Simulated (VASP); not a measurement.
# CaF3 (I4/mmm) in VASP: notebook

CaF3 is run at these levels: r2SCAN; tasks: single point.

Everything below comes from runs of VASP 6.6.1. Logs are shortened: lines on timing, memory, paths and dates and some standing lists are left out, and cuts for length are marked.

## 1. The cell of the first run

The structure is tetragonal, space group I4/mmm (No. 139). The conventional cell has a = 3.668 Å, b = 3.668 Å, c = 6.223 Å, α = 90.00°, β = 90.00°, γ = 90.00°. Ca (site symmetry 4/mmm) has 14 F at 2.40 to 3.11 Å within 3.2 Å. F (site symmetry -4m2) has 4 Ca at 2.40 Å and 10 F at 2.40 to 3.11 Å within 3.2 Å. Within 3.2 Å of F (site symmetry 4/mmm) lie 8 F at 2.40 Å and 6 Ca at 2.59 to 3.11 Å.

## 2. Single point, r2SCAN

Input file POSCAR:

```
CaF3
1.0
   -1.8338572955      1.8338572955      3.1114662264
    1.8338572955     -1.8338572955      3.1114662264
    1.8338572955      1.8338572955     -3.1114662264
Ca F
1 3
Direct
    0.0000000000      0.0000000000      0.0000000000
    0.7500000000      0.2500000000      0.5000000000
    0.2500000000      0.7500000000      0.5000000000
    0.5000000000      0.5000000000      0.0000000000
```

Input file INCAR.step1:

```
  PREC = Accurate
  ENCUT = 520
  ISMEAR = 1
  SIGMA = 0.1
  LREAL = False
  LASPH = True
  NELM = 100
  NBANDS = 24
  GGA = PE
  ALGO = Normal
  EDIFF = 1E-4
  LWAVE = True
  LCHARG = False
```

Input file INCAR.step2:

```
  PREC = Accurate
  ENCUT = 520
  EDIFF = 1E-6
  ISMEAR = 1
  SIGMA = 0.1
  LREAL = False
  LASPH = True
  NELM = 100
  ALGO = Normal
  ISIF = 2
  LWAVE = False
  LCHARG = True
  METAGGA = R2SCAN
  LMIXTAU = True
  LELF = True
  LVHAR = True
  NBANDS = 24
  ISTART = 1
```

Input file KPOINTS:

```
Automatic mesh
0
Gamma
  9 9 9
```

Potentials or basis: VASP PAW PBE potentials, release 64 (Ca_sv, F).

Started as:

```sh
$ cat potpaw_PBE.64/Ca_sv/POTCAR potpaw_PBE.64/F/POTCAR > POTCAR
$ cp INCAR.step1 INCAR
$ mpirun -np 1 vasp_std > vasp.out
$ cp INCAR.step2 INCAR
$ mpirun -np 1 vasp_std > vasp.out
```

OUTCAR:

```text
PREC = Accurate
   ENCUT = 520
   EDIFF = 1E-6
   ISMEAR = 1
   LREAL = False
   LASPH = True
   NELM = 100
   ISIF = 2
   METAGGA = R2SCAN
   ISTART = 1

 ion  position               nearest neighbor table
   1  0.000  0.000  0.000-   2 2.40   3 2.40   2 2.40   3 2.40   2 2.40   3 2.40   2 2.40   3 2.40

   2  0.750  0.250  0.500-   1 2.40   1 2.40   1 2.40   1 2.40
   3  0.250  0.750  0.500-   1 2.40   1 2.40   1 2.40   1 2.40
   4  0.500  0.500  0.000-

  LATTYP: Found a body centered tetragonal cell.
 ALAT       =     3.6677145910
 C/A-ratio  =     1.6966784897

  Lattice vectors:

 A1 = (  -1.8338572955,   1.8338572955,   3.1114662264)
 A2 = (   1.8338572955,  -1.8338572955,   3.1114662264)
 A3 = (   1.8338572955,   1.8338572955,  -3.1114662264)

Analysis of symmetry for initial positions (statically):
=====================================================================
 Subroutine PRICEL returns:
 Original cell was already a primitive cell.

 Routine SETGRP: Setting up the symmetry group for a
 body centered tetragonal supercell.

 Subroutine GETGRP returns: Found 16 space group operations
 (whereof 16 operations were pure point group operations)
 out of a pool of 16 trial point group operations.

The static configuration has the point symmetry D_4h.

Analysis of symmetry for dynamics (positions and initial velocities):
=====================================================================
 Subroutine PRICEL returns:
 Original cell was already a primitive cell.

 Routine SETGRP: Setting up the symmetry group for a
 body centered tetragonal supercell.

 Subroutine GETGRP returns: Found 16 space group operations
 (whereof 16 operations were pure point group operations)
 out of a pool of 16 trial point group operations.

The dynamic configuration has the point symmetry D_4h.

 Subroutine INISYM returns: Found 16 space group operations
 (whereof 16 operations are pure point group operations),
 and found     1 'primitive' translations

----------------------------------------------------------------------------------------

                                     Primitive cell

  volume of cell :      41.8558

  direct lattice vectors                    reciprocal lattice vectors
    -1.833857296  1.833857296  3.111466226     0.000000000  0.272649350  0.160695943
     1.833857296 -1.833857296  3.111466226     0.272649350  0.000000000  0.160695943
     1.833857296  1.833857296 -3.111466226     0.272649350  0.272649350  0.000000000

  length of vectors
     4.050590974  4.050590974  4.050590974     0.316481997  0.316481997  0.385584409

  position of ions in fractional coordinates (direct lattice)
     0.000000000  0.000000000  0.000000000
     0.750000000  0.250000000  0.500000000
     0.250000000  0.750000000  0.500000000
     0.500000000  0.500000000  0.000000000

  ion indices of the primitive-cell ions
   primitive index   ion index
                 1           1
                 2           2
                 3           3
                 4           4

----------------------------------------------------------------------------------------

 KPOINTS: Automatic mesh

Automatic generation of k-mesh.
 Grid dimensions read from file:
 generate k-points for:    9    9    9

 Generating k-lattice:

  Cartesian coordinates                     Fractional coordinates (reciprocal lattice)
     0.000000000  0.030294372  0.017855105     0.111111111  0.000000000  0.000000000
     0.030294372  0.000000000  0.017855105     0.000000000  0.111111111  0.000000000
     0.030294372  0.030294372  0.000000000     0.000000000  0.000000000  0.111111111

  Length of vectors
     0.035164666  0.035164666  0.042842712

  Shift w.r.t. Gamma in fractional coordinates (k-lattice)
     0.000000000  0.000000000  0.000000000

 Subroutine IBZKPT returns following result:
 ===========================================

 Found     75 irreducible k-points:

 Following reciprocal coordinates:
            Coordinates               Weight
  0.000000  0.000000  0.000000      1.000000
  0.111111  0.000000  0.000000      8.000000
  0.222222  0.000000 -0.000000      8.000000
  0.333333 -0.000000  0.000000      8.000000
  0.444444  0.000000 -0.000000      8.000000
  0.111111  0.111111  0.000000      8.000000
[... 16 lines left out ...]
 -0.333333  0.333333  0.000000      4.000000
  0.444444  0.444444  0.000000      8.000000
 [... further k-points ...]
   k-points           NKPTS =     75   k-points in BZ     NKDIM =     75   number of bands    NBANDS=     24
   number of dos      NEDOS =    301   number of ions     NIONS =      4
   total plane-waves  NPLWV =  27000
   dimension x,y,z NGX =    30 NGY =   30 NGZ =   30
   dimension x,y,z NGXF=    60 NGYF=   60 NGZF=   60
   ions per type =               1   3
   NGX,Y,Z   is equivalent  to a cutoff of  12.31, 12.31, 12.31 a.u.
   NGXF,Y,Z  is equivalent  to a cutoff of  24.63, 24.63, 24.63 a.u.
 SYSTEM =  unknown system
   PREC   = accura    normal or accurate (medium, high low for compatibility)
   ISTART =      1    job   : 0-new  1-cont  2-samecut
   ICHARG =      0    charge: 1-file 2-atom 10-const
   ISPIN  =      1    spin polarized calculation?
   LNONCOLLINEAR =      F non collinear calculations
   LSORBIT =      F    spin-orbit coupling
   LASPH  =      T    aspherical Exc in radial PAW
   ENCUT  =  520.0 eV  38.22 Ry    6.18 a.u.   7.53  7.53  7.53*2*pi/ulx,y,z
   NELM   =    100;   NELMIN=  2; NELMDL=  0     # of ELM steps
   EDIFF  = 0.1E-05   stopping-criterion for ELM
   LREAL  =      F    real-space projection
   EDIFFG = 0.1E-04   stopping-criterion for IOM
   NSW    =      0    number of steps for IOM
   IBRION =     -1    ionic relax: 0-MD 1-quasi-New 2-CG
   NFREE  =      0    steps in history (QN), initial steepest desc. (CG)
   ISIF   =      2    stress and relaxation
   ISYM   =      2    0-nonsym 1-usesym 2-fastsym
   POTIM  = 0.5000    time-step for ionic-motion
   TEBEG  =    0.0;   TEEND  =   0.0 temperature during run
   PSTRESS=    0.0 pullay stress
   NELECT =      31.0000    total number of electrons
   NUPDOWN=      -1.0000    fix difference up-down
   EMIN   =  10.00;   EMAX   =-10.00  energy-range for DOS
   EFERMI =   0.00;   METHOD = LEGACY
   ISMEAR =     1;   SIGMA  =   0.10  broadening in eV -4-tet -1-fermi 0-gaus
   EFERMI_NEDOS =   21; number of points for ismear=-14 and -15
   IALGO  =     38    algorithm
   IMIX   =      4    mixing-type and parameters
     AMIX     =   0.40;   BMIX     =  1.00
     AMIX_MAG =   1.60;   BMIX_MAG =  1.00
  volume/ion in A,a.u.               =      10.46        70.61
  Fermi-wavevector in a.u.,A,eV,Ry     =   1.481187  2.799038 29.850041  2.193916
  Thomas-Fermi vector in A             =   2.595129
   LORBIT       =      0    0 simple, 1 ext, 2 COOP (PROOUT), +10 PAW based schemes
   METAGGA = R2SCAN    functional components
   LHFCALC =     F    Hartree Fock is set to
   AEXX    =    0.0000 exact exchange contribution
   IVDW    =     0    specifies the selected vdW correction
   LEPSILON=     F    determine dielectric tensor
   LRPA    =     F    only Hartree local field effects (RPA)
 non-spin polarized calculation
 Methfessel and Paxton  Order N= 1 SIGMA  =   0.10
  energy-cutoff  :      520.00
  volume of cell :       41.86
 maximum number of plane-waves:      1159
 NGX is ok and might be reduce to    30

 number of electron      30.9999978 magnetization

 Free energy of the ion-electron system (eV)
  ---------------------------------------------------
  ext. energy  EPLUGINS =         0.00000000
  ---------------------------------------------------
  free energy    TOTEN  =       -27.70806888 eV

  energy without entropy =      -27.69281739  energy(sigma->0) =      -27.70298505

 E-fermi :  -0.4094     XC(G=0): -11.6453

 val. band max:       -0.4112241553   @ k =   0.1111   0.0000   0.0000
 cond. band min:      -0.4092051125   @ k =   0.0000   0.0000   0.0000
 fundamental gap:      0.0020190427
 Fermi energy:        -0.4094385098

 k-point     1 :       0.0000    0.0000    0.0000
  band No.  band energies     occupation
      1     -37.9329      2.00000
      2     -22.7528      2.00000
      3     -21.2222      2.00000
      4     -20.9184      2.00000
      5     -18.0107      2.00000
      6     -17.9975      2.00000
[... 16 lines left out ...]
     23      19.0665      0.00000
     24      21.6197      0.00000

 k-point     2 :       0.1111    0.0000    0.0000
  band No.  band energies     occupation
      1     -37.9290      2.00000
      2     -22.7357      2.00000
      3     -21.2518      2.00000
      4     -20.9573      2.00000
      5     -18.0075      2.00000
      6     -17.9977      2.00000
[... 16 lines left out ...]
     23      18.9212      0.00000
     24      21.1020      0.00000

 k-point     3 :       0.2222    0.0000   -0.0000
  band No.  band energies     occupation
      1     -37.9194      2.00000
      2     -22.6785      2.00000
      3     -21.3473      2.00000
      4     -21.0584      2.00000
      5     -18.0121      2.00000
      6     -17.9985      2.00000
[... 16 lines left out ...]
     23      18.5451      0.00000
     24      19.8805      0.00000
[... 514 lines left out ...]
 k-point    23 :      -0.3333    0.3333    0.0000
  band No.  band energies     occupation
      1     -37.8960      2.00000
      2     -22.4260      2.00000
      3     -21.5276      2.00000
      4     -21.3182      2.00000
      5     -18.1304      2.00000
      6     -18.0467      2.00000
[... 16 lines left out ...]
     23      17.9680      0.00000
     24      19.9127      0.00000

 k-point    24 :       0.4444    0.4444    0.0000
  band No.  band energies     occupation
      1     -37.8847      2.00000
      2     -21.9957      2.00000
      3     -21.7670      2.00000
      4     -21.6496      2.00000
      5     -18.1453      2.00000
      6     -18.0326      2.00000
[... 16 lines left out ...]
     23      16.5907      0.00000
     24      19.2210      0.00000

 [... further k-points ...]

------------------------ aborting loop because EDIFF is reached ----------------------------------------

  FORCE on cell =-STRESS in cart. coord.  units (eV):
  Direction    XX          YY          ZZ          XY          YZ          ZX
  --------------------------------------------------------------------------------------
  -------------------------------------------------------------------------------------
  Total        1.8735603      1.8735603      1.8596795      0.0000000     -0.0000000      0.0000000
  in kB       71.7169996     71.7169996     71.1856634      0.0000000     -0.0000000      0.0000000
  external PRESSURE =      71.5398875 kB  Pullay stress =       0.0000000 kB

 VOLUME and BASIS-vectors are now :
 -----------------------------------------------------------------------------
  energy-cutoff  :      520.00
  volume of cell :       41.86
      direct lattice vectors                 reciprocal lattice vectors
    -1.833857296  1.833857296  3.111466226     0.000000000  0.272649350  0.160695943
     1.833857296 -1.833857296  3.111466226     0.272649350  0.000000000  0.160695943
     1.833857296  1.833857296 -3.111466226     0.272649350  0.272649350  0.000000000

 POSITION                                       TOTAL-FORCE (eV/Angst)
 -----------------------------------------------------------------------------------
      0.00000      0.00000      0.00000        -0.000000     -0.000000     -0.000000
     -0.00000      1.83386      1.55573        -0.000000      0.000000     -0.000000
      1.83386     -0.00000      1.55573         0.000000     -0.000000      0.000000
      0.00000      0.00000      3.11147        -0.000000     -0.000000     -0.000000
 -----------------------------------------------------------------------------------
    total drift:                                0.000000     -0.000000      0.000000

  FREE ENERGIE OF THE ION-ELECTRON SYSTEM (eV)
  ---------------------------------------------------
  free  energy   TOTEN  =       -27.7080688842 eV

  energy  without entropy=      -27.6928173877  energy(sigma->0) =      -27.70298505
```

Run time: 2.4 min. Hardware: 1 thread of Intel Xeon 6975P-C (Granite Rapids), shared host; peak memory 0.21 GiB.

Results:

| Property | Result |
| --- | --- |
| Free energy | -27.7081 eV |
| Pressure | 7.2 GPa |
| Band gap on the k mesh | zero (an odd number of electrons rules out a gap without spin polarisation) |

Caveat: the cell stands under pressure; the PAW data sets were made with another functional, which shifts forces and pressure a little; an odd number of electrons without spin polarisation forces a metal; a magnetic or distorted state may lie lower.

## 3. Single point, r2SCAN

This run uses another cell than the first one, of 10.75 Å³/atom.

Input file POSCAR:

```
CaF3
1.0
   -1.8506826142      1.8506826142      3.1400133828
    1.8506826142     -1.8506826142      3.1400133828
    1.8506826142      1.8506826142     -3.1400133828
Ca F
1 3
Direct
    0.0000000000      0.0000000000      0.0000000000
    0.7500000000      0.2500000000      0.5000000000
    0.2500000000      0.7500000000      0.5000000000
    0.5000000000      0.5000000000      0.0000000000
```

Input file INCAR.step1:

```
PREC = Accurate
ENCUT = 520
ISMEAR = 1
SIGMA = 0.1
LREAL = False
LASPH = True
NELM = 80
NBANDS = 24
GGA = PE
ALGO = Normal
EDIFF = 1E-4
LWAVE = True
LCHARG = False
```

Input file INCAR.step2:

```
PREC = Accurate
ENCUT = 520
EDIFF = 1E-6
ISMEAR = 1
SIGMA = 0.1
LREAL = False
LASPH = True
NELM = 80
ALGO = Normal
ISIF = 2
LWAVE = False
LCHARG = True
METAGGA = R2SCAN
LMIXTAU = True
LELF = True
LVHAR = True
NBANDS = 24
ISTART = 1
```

Input file KPOINTS:

```
regular mesh
0
Gamma
  9 9 9
```

Potentials or basis: VASP PAW PBE potentials, release 64 (Ca_sv, F).

Started as:

```sh
$ cat potpaw_PBE.64/Ca_sv/POTCAR potpaw_PBE.64/F/POTCAR > POTCAR
$ cp INCAR.step1 INCAR
$ mpirun -np 1 vasp_std > vasp.out
$ cp INCAR.step2 INCAR
$ mpirun -np 1 vasp_std > vasp.out
```

It took 2.2 min on 1 thread of Intel Xeon 6975P-C (Granite Rapids), shared host; peak memory 0.21 GiB.

The run converged. Its results:

```yaml
Free_energy: -27.7521 eV
Pressure: 4.0 GPa
Band_gap_on_the_k_mesh: zero (an odd number of electrons rules out a gap without spin polarisation)
```

Stress tensor (GPa, compression positive):
```
4.08 0.00 0.00
0.00 4.08 0.00
0.00 0.00 3.79
```

Levels at points of the mesh, in eV from the Fermi level:
| k point | band 11 | band 12 | band 13 | band 14 | band 15 | band 16 | band 17 | band 18 | band 19 | band 20 |
| --- | --- | --- | --- | --- | --- | --- | --- | --- | --- | --- |
| (0.00, 0.00, 0.00) | -2.10 | -1.82 | -1.82 | -0.01 | 0.04 | 0.04 | 9.12 | 10.01 | 10.67 | 10.73 |

Caveat: the cell stands under pressure; the PAW data sets were made with another functional, which shifts forces and pressure a little; an odd number of electrons without spin polarisation forces a metal; a magnetic or distorted state may lie lower.

(Part 1 of 2 ends here.)
